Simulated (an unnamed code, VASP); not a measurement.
# Two plane-wave programs on Al3BSb2

INCAR

```
ALGO = Normal
EDIFF = 1E-6
EDIFFG = -0.08
ENCUT = 600
GGA = PE
IBRION = 2
ISIF = 3
ISMEAR = 0
LASPH = T
LCHARG = F
LREAL = F
LWAVE = F
NELM = 80
NSW = 36
PREC = Accurate
SIGMA = 0.2
```

The input KPOINTS:

```
k-points
0
Gamma
  5 5 5
```

The input POSCAR:

```
Al3BSb2
1.0
   -1.8600000000      5.5800000000      2.6300000000
    1.8600000000     -5.5800000000      2.6300000000
    1.8600000000      5.5800000000     -2.6300000000
Al B Sb
3 1 2
Direct
    0.4167000000      0.2500000000      0.1667000000
    0.0833000000      0.2500000000      0.8333000000
    0.7500000000      0.2500000000      0.5000000000
    0.0000000000      0.0000000000      0.0000000000
    0.3333000000      0.0000000000      0.3333000000
    0.6667000000      0.0000000000      0.6667000000
```

Input for the unnamed code:

```yaml
crystal:
  lattice:
    - [-1.86, 5.58, 2.63]
    - [1.86, -5.58, 2.63]
    - [1.86, 5.58, -2.63]
  atoms:
    - { symbol: Al, position: [0.4167, 0.25, 0.1667] }
    - { symbol: Al, position: [0.0833, 0.25, 0.8333] }
    - { symbol: Al, position: [0.75, 0.25, 0.5] }
    - { symbol: B, position: [0.0, 0.0, 0.0] }
    - { symbol: Sb, position: [0.3333, 0.0, 0.3333] }
    - { symbol: Sb, position: [0.6667, 0.0, 0.6667] }
basis:
  ecutwfc: 420
kpoints:
  mp_grid: { grid: [5, 5, 5] }
hamiltonian:
  xc: pbe
scf:
  occupations: { method: gaussian, width: 0.2 }
  lower_state_search: "off"
output:
  forces: true
  stress: true
  eigenvalues: true
relax:
  adjacent_minimum: "off"
  f_tol: 0.08
  max_steps: 16
  cell: { stress_tol: 0.8 }
```

Alike in both runs: task relaxation of cell and atoms; functional PBE; k mesh 5 × 5 × 5; occupations gaussian, width 0.2 eV; no spin polarisation.

|  | VASP | unnamed code |
| --- | --- | --- |
| version | VASP 6.6.1 | unnamed code |
| potentials or method | VASP PAW PBE potentials, release 64 (Al, B, Sb), cutoff 600 eV | scalar-relativistic, plane waves, PAW |
| valence electrons in the cell | 22 | 42 |

|  | VASP | unnamed code | unnamed code less VASP |
| --- | --- | --- | --- |
| gap on the k mesh at the Fermi level, each at its own relaxed structure (eV) | none | none | - |
| relaxed volume (Å³/atom) | 23.56 | 23.44 | -0.124 |
| relaxed length of the cell vector where the two differ most in proportion (Å) | 7.167 | 7.160 | -0.0067 |

A gap of «none» marks a metal or a gap that the smearing closes. VASP's potentials hold 22 valence electrons a cell and the unnamed code's 42, so a difference there can come from the potentials and not from the codes.

The k mesh is coarse, so the values compare programs but aren't converged. Neither program's run includes spin-orbit coupling. Noted on VASP's run: the volume moved by over 15 %.

Cost of the runs:

- unnamed code: 20 s of wall time on 1 thread of an AMD EPYC 9R45 (Zen 5), started by `dft run input.yaml --threads 1 --pin off --max-ram 2560MiB --backend cpu --events-out ev --progress --plain --runs-dir out`.

Each run was timed once on a shared host, so it is rough. The unnamed code's time covers its whole relaxation, of 7 steps. The unnamed code was a development build. These times show the scale of the cost.
